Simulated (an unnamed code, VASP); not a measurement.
## Si2MoN4: VASP beside the unnamed code

```
Mo N Si
1.0
     2.92197    0.00000    0.00000
    -1.46098    2.50544    0.00000
     0.00000    0.00000   37.67410
Mo N Si
1 4 2
Direct
  0.99859 0.99717 0.34506
  0.33232 0.66464 0.37800
  0.33232 0.66464 0.31213
  0.66802 0.33603 0.43709
  0.66802 0.33603 0.25304
  0.33371 0.66741 0.42409
  0.33371 0.66741 0.26604
```

Change from the starting cell: uniaxial_x strain +1.0%.

Alike in both runs: task single point; functional PBE; k mesh 12 × 12 × 1; occupations fermi-dirac, width 0.02 eV; no spin polarisation.

```csv
,VASP,unnamed code
version,VASP 6.6.1,unnamed code
potentials or method,"VASP PAW PBE potentials, release 64 (Mo_sv, N, Si)","plane waves, PAW"
plane-wave cutoff (eV),520,420
valence electrons in the cell,42,42
```

|  | VASP | unnamed code | unnamed code less VASP |
| --- | --- | --- | --- |
| gap on the k mesh at the Fermi level (eV) | 1.69 | 1.69 | -0.003 |
| rms of the force components (eV/Å) | 0.100 | 0.109 | +0.0090 |

The functional is the same, so the differences come from potentials, cutoffs and numerics. The unnamed code's warnings: xc potential rough in thin density.

Cost of the runs:

|  | VASP | unnamed code |
| --- | --- | --- |
| wall time | not given | 18 s |
| run on | 1 core | 2 threads |
| processor | virtual AMD Turin | AMD EPYC 7R13 (Zen 3) |
| launch command | `mpirun -np 1 vasp_std > vasp.out` | `dft run input.yaml --threads 2 --pin off --max-ram 29491MiB --backend cpu --events-out ev --progress --plain --runs-dir out` |

Each run was timed once on a shared host, so it is rough. A time includes anything else that the run computed. The unnamed code was a development build. These times show the scale of the cost.
